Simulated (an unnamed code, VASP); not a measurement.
# Mg3HO3 in VASP and in the unnamed code

The input INCAR:

```
ALGO = Normal
DIPOL = 0.5 0.5 0.310
EDIFF = 1E-6
ENCUT = 520
GGA = PS
IDIPOL = 3
ISIF = 2
ISMEAR = 0
ISPIN = 2
LASPH = T
LCHARG = T
LDIPOL = T
LELF = T
LORBIT = 11
LREAL = F
LVACPOTAV = T
LVHAR = T
LWAVE = F
MAGMOM = 0 0 0 0 0 0 1
NBANDS = 26
NELM = 150
PREC = Accurate
SIGMA = 0.05
```

The input KPOINTS:

```
k-points
0
Gamma
  9 9 1
```

Contents of POSCAR:

```
Mg3HO3
1.0
    2.9804137519      0.0000000000      0.0000000000
    0.0000000000      2.9804137519      0.0000000000
    0.0000000000      0.0000000000     21.2399431533
Mg O H
3 3 1
Direct
    0.5000000000      0.5000000000      0.1883244212
    0.0000000000      0.0000000000      0.2877909891
    0.5000000000      0.5000000000      0.3857349348
    0.0000000000      0.0000000000      0.1883244212
    0.5000000000      0.5000000000      0.2873494718
    0.0000000000      0.0000000000      0.3879456312
    0.3333333333      0.0000000000      0.4411472802
```

Input for the unnamed code:

```yaml
crystal:
  lattice:
    - [2.9804137519, 0.0, 0.0]
    - [0.0, 2.9804137519, 0.0]
    - [0.0, 0.0, 21.2399431533]
  atoms:
    - { symbol: Mg, position: [0.5, 0.5, 0.1883244212] }
    - { symbol: O, position: [0.0, 0.0, 0.1883244212] }
    - { symbol: Mg, position: [0.0, 0.0, 0.2877909891] }
    - { symbol: O, position: [0.5, 0.5, 0.2873494718] }
    - { symbol: Mg, position: [0.5, 0.5, 0.3857349348] }
    - { symbol: O, position: [0.0, 0.0, 0.3879456312] }
    - { symbol: H, position: [0.3333333333, 0.0, 0.4411472802], spin: 1.0 }
basis:
  ecutwfc: 420
kpoints:
  mp_grid: { grid: [9, 9, 1] }
hamiltonian:
  xc: pbesol
  pseudopotentials: { kind: paw, paw: { folder: soft_1 } }
scf:
  occupations: { method: gaussian, width: 0.05 }
output:
  forces: true
  eigenvalues: true
  populations: true
magnetization:
  spin_polarized: true
efield:
  axis: 3
  dipole_correction: true
  ramp_width: 0.04
```

Alike in both runs: task single point; functional PBEsol; k mesh 9 × 9 × 1; occupations gaussian, width 0.05 eV; collinear spin.

|  | VASP | unnamed code |
| --- | --- | --- |
| version | VASP 6.6.1 | unnamed code |
| potentials or method | VASP PAW PBE potentials, release 64 (Mg, O, H) | scalar-relativistic, plane waves, PAW |
| plane-wave cutoff (eV) | 520 | 420 |
| valence electrons in the cell | 25 | 49 |

|  | VASP | unnamed code | unnamed code less VASP |
| --- | --- | --- | --- |
| gap on the k mesh at the Fermi level (eV) | none | none | - |
| rms of the force components (eV/Å) | 0.407 | 0.404 | -0.0029 |
| net moment per atom (μB) | 0.10 | 0.10 | 0.000 |
| size of the moment on the site where the two differ most (μB) | 0.17 | 0.21 | +0.040 |
| work function, face that differs most (eV) | 1.50 | 1.50 | -0.007 |

VASP's potentials were made for PBE, not for PBEsol, and the unnamed code warns of the same on its side. Site moments also hang on the region over which each program counts them. A gap of «none» marks a metal or a gap that the smearing closes. The functional is the same, so the differences come from potentials, cutoffs and numerics. VASP's potentials hold 25 valence electrons a cell and the unnamed code's 49, so a difference there can come from the potentials and not from the codes.

Run times:

|  | VASP | unnamed code |
| --- | --- | --- |
| wall time | not given | 14 s |
| run on | 1 core | 1 thread |
| processor | Intel Xeon Platinum 8375C (Ice Lake) | AMD EPYC 9R45 (Zen 5) |
| launch command | `mpirun -np 1 vasp_std > vasp.out` | `dft run input.yaml --threads 1 --pin off --max-ram 3072MiB --backend cpu --events-out ev --progress --plain --runs-dir out` |

Each run was timed once on a shared host, so it is rough. A time includes anything else that the run computed. The unnamed code was a development build. These times show the scale of the cost.
